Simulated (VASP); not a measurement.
Here is a VASP 6.6.1 calculation.

File INCAR:

```
ALGO = Normal ; EDIFF = 1E-6
EDIFFG = -0.01 ; ENCUT = 600
GGA = PE ; IBRION = 2
ISIF = 3 ; ISMEAR = 0
LASPH = T ; LCHARG = F
LREAL = F ; LWAVE = F
NELM = 100 ; NSW = 100
PREC = Accurate ; SIGMA = 0.1
```

KPOINTS

```
k-points
0
Gamma
  12 12 8
```

POSCAR

```
Si4Te
1.0
    4.8148595266      0.0000000000      0.0000000000
   -2.4074297633      4.1697906657      0.0000000000
    0.0000000000      0.0000000000      4.9305710684
Si Te
4 1
Direct
    0.3333333333      0.6666666667      0.5000000000
    0.6666666667      0.3333333333      0.5000000000
    0.3333333333      0.6666666667      0.0000000000
    0.6666666667      0.3333333333      0.0000000000
    0.0000000000      0.0000000000      0.5000000000
```

Potentials or basis: VASP PAW PBE potentials, release 64 (Si, Te).

Command:

```console
$ cat potpaw_PBE.64/Si/POTCAR potpaw_PBE.64/Te/POTCAR > POTCAR
$ mpirun -np 1 vasp_std > vasp.out
```

Question: Estimate the space group after relaxing (to 0.1 Å).

Answer: P6/mmm (No. 191).

Question: What does it give for the relaxed volume?

Answer: 19.91 Å³/atom.

Final structure:
```
Si Te
1.0
     4.81495    0.00000    0.00000
    -2.40747    4.16987    0.00000
     0.00000    0.00000    4.95849
Si Te
4 1
Direct
  0.33333 0.66667 0.50000
  0.66667 0.33333 0.50000
  0.33333 0.66667 0.00000
  0.66667 0.33333 0.00000
  0.00000 0.00000 0.50000
```

Cost: the PBE cell relaxation behind this (5 atoms in its input) took 6 min of wall time on one MPI rank of Intel Xeon 8481C. The host was shared with other jobs, which can slow a run.
